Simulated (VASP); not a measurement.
Input of a VASP 6.6.1 run:

Contents of INCAR:

```
SYSTEM = NiO
PREC = Accurate
ENCUT = 600
EDIFF = 1E-6
ISMEAR = -1
SIGMA = 0.1
LREAL = .False.
LASPH = .True.
NELM = 200
ALGO = Normal
ISIF = 2
LWAVE = .False.
LCHARG = .False.
ISPIN = 2
MAGMOM = 2 -2 0 0
LORBIT = 11
LMAXMIX = 4
LDAU = .True.
LDAUTYPE = 2
LDAUL = 2 -1
LDAUU = 5.3 0
LDAUJ = 0 0
LDAUPRINT = 1
GGA = PE
NBANDS = 28
GGA_COMPAT = .False.
```

KPOINTS

```
Automatic mesh
0
Gamma
  6 6 4
  0 0 0
```

Contents of POSCAR:

```
NiO
1.0
    2.0926370000      2.0933310000      0.0240120000
   -2.0841030000      2.0847960000     -0.0112730000
    0.0352840000      0.0127390000      4.2050720000
Ni O
2 2
Direct
    0.0095990000      0.9991890000      0.0006990000
    0.4968710000      0.5012770000      0.5025940000
    0.5122300000      0.5036580000      0.9918340000
    0.0151400000      0.9928560000      0.4857740000
```

Potentials or basis: VASP PAW PBE potentials, release 64 (Ni, O).

Command:

```console
$ cat potpaw_PBE.64/Ni/POTCAR potpaw_PBE.64/O/POTCAR > POTCAR
$ mpirun -np 1 vasp_std > vasp.out
```

(1) Predict the pressure.

(2) Predict the largest force.

(3) Predict the net moment.

(4) What does it give for the band gap on the k mesh?

Answers

(1) 2.8 GPa.

(2) 0.528 eV/Å.

(3) 0.00 μB per cell.

(4) 2.15 eV.

The PBE+U single point behind this (4 atoms in its input) took 4 min on one MPI rank of virtual AMD Turin. The host was shared, so the time is rough.
